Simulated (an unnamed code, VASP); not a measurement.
## NbSn2 in VASP and in the unnamed code

INCAR

```
PREC = Accurate ; ENCUT = 600
EDIFF = 1E-7 ; ISMEAR = 0
SIGMA = 0.1 ; LREAL = F
LASPH = T ; NELM = 60
ALGO = Normal ; ISIF = 3
LWAVE = F ; LCHARG = F
GGA = PE ; IBRION = 2
NSW = 90 ; EDIFFG = -0.04
```

File KPOINTS:

```
Automatic mesh
0
Gamma
  6 6 6
```

File POSCAR:

```
NbSn2
1.0
    0.0000000000      3.2032030064      3.2032030064
    3.2032030064      0.0000000000      3.2032030064
    3.2032030064      3.2032030064      0.0000000000
Nb Sn
1 2
Direct
    0.0000000000      0.0000000000      0.0000000000
    0.2500000000      0.2500000000      0.2500000000
    0.7500000000      0.7500000000      0.7500000000
```

Input for the unnamed code:

```yaml
crystal:
  lattice:
    - [0.0, 3.2032030064, 3.2032030064]
    - [3.2032030064, 0.0, 3.2032030064]
    - [3.2032030064, 3.2032030064, 0.0]
  atoms:
    - { symbol: Nb, position: [0.0, 0.0, 0.0] }
    - { symbol: Sn, position: [0.25, 0.25, 0.25] }
    - { symbol: Sn, position: [0.75, 0.75, 0.75] }
basis:
  ecutwfc: 420
kpoints:
  mp_grid: { grid: [6, 6, 6] }
hamiltonian:
  xc: pbe
scf:
  occupations: { method: gaussian, width: 0.1 }
  lower_state_search: "off"
output:
  forces: true
  stress: true
  eigenvalues: true
relax:
  adjacent_minimum: "off"
  f_tol: 0.04
  max_steps: 70
  cell: { stress_tol: 0.4 }
```

Alike in both runs: task relaxation of cell and atoms; functional PBE; k mesh 6 × 6 × 6; occupations gaussian, width 0.1 eV; no spin polarisation.

|  | VASP | unnamed code |
| --- | --- | --- |
| version | VASP 6.6.1 | unnamed code |
| potentials or method | VASP PAW PBE potentials, release 64 (Nb_sv, Sn_d), cutoff 600 eV | scalar-relativistic, plane waves, PAW |
| valence electrons in the cell | 41 | 41 |

The unnamed code gave:

- gap on the k mesh at the Fermi level, each at its own relaxed structure (eV): none
- relaxed volume (Å³/atom): 25.55
- relaxed cell length with the largest relative difference (Å): 4.768

**Question.** Estimate VASP's values.

**Answer.** gap on the k mesh at the Fermi level, each at its own relaxed structure (eV): none; relaxed volume (Å³/atom): 25.65; relaxed cell length with the largest relative difference (Å): 4.774.

A gap of «none» marks a metal or a gap that the smearing closes.

Noted on VASP's run: the volume moved by over 15 %.

Run times:

- unnamed code: 8 s of wall time on 1 thread of an Arm Neoverse V1, started by `dft run input.yaml --threads 1 --pin off --max-ram 2560MiB --backend cpu --events-out ev --progress --plain --runs-dir out`.

Each run was timed once on a shared host, so it is rough. The unnamed code's time covers its whole relaxation, of 4 steps. The unnamed code was a development build.
